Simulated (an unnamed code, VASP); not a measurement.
# Zn in VASP and in the unnamed code

Contents of INCAR:

```
SYSTEM = Zn
ALGO = Normal ; EDIFF = 1E-6
ENCUT = 400 ; GGA = PE
GGA_COMPAT = .FALSE. ; ISIF = 2
ISMEAR = 0 ; LASPH = .TRUE.
LCHARG = .TRUE. ; LELF = .TRUE.
LREAL = .FALSE. ; LVHAR = .TRUE.
LWAVE = .FALSE. ; NBANDS = 12
NELM = 120 ; PREC = Accurate
SIGMA = 0.1
```

Contents of KPOINTS:

```
k-points
0
G
  6 6 6
  0 0 0
```

The input POSCAR:

```
Zn
1.0
    2.8975300198      1.6728897369      4.5544158545
   -2.8975300198      1.6728897369      4.5544158545
    0.0000000000     -3.3457794739      4.5544158545
Zn
1
Direct
    0.5000000000      0.5000000000      0.5000000000
```

Input for the unnamed code:

```yaml
crystal:
  lattice:
    - [2.8975300198, 1.6728897369, 4.5544158545]
    - [-2.8975300198, 1.6728897369, 4.5544158545]
    - [0.0, -3.3457794739, 4.5544158545]
  atoms:
    - { symbol: Zn, position: [0.5, 0.5, 0.5] }
basis:
  ecutwfc: 420
  fft_grid_basis: typed
kpoints:
  mp_grid: { grid: [6, 6, 6] }
hamiltonian:
  xc: pbe
scf:
  occupations: { method: gaussian, width: 0.1 }
output:
  forces: true
  stress: true
  eigenvalues: true
  bader: true
  write_density: true
  volumetric_format: npy
```

Alike in both runs: task single point; functional PBE; k mesh 6 × 6 × 6; occupations gaussian, width 0.1 eV; no spin polarisation.

|  | VASP | unnamed code |
| --- | --- | --- |
| version | VASP 6.6.1 | unnamed code |
| potentials or method | VASP PAW PBE potentials, release 64 (Zn), cutoff 400 eV | scalar-relativistic, plane waves, PAW |
| valence electrons in the cell | 12 | 12 |

```csv
,VASP,unnamed code,unnamed code less VASP
gap on the k mesh at the Fermi level (eV),3.71,3.71,+0.001
```

The functional is the same, so the differences come from potentials, cutoffs and numerics.

Run times:

|  | VASP | unnamed code |
| --- | --- | --- |
| wall time | not given | 2.5 s |
| run on | 1 core | 2 threads |
| processor | Intel Xeon 6975P-C | Arm Neoverse V1 |
| launch command | `mpirun -np 1 vasp_std > vasp.out` | `dft run input.yaml --threads 2 --pin off --max-ram 4096MiB --backend cpu --events-out ev --progress --plain --runs-dir out` |

Each run was timed once on a host shared with other jobs, which can slow it. A time includes anything else that the run computed. The unnamed code was a development build.
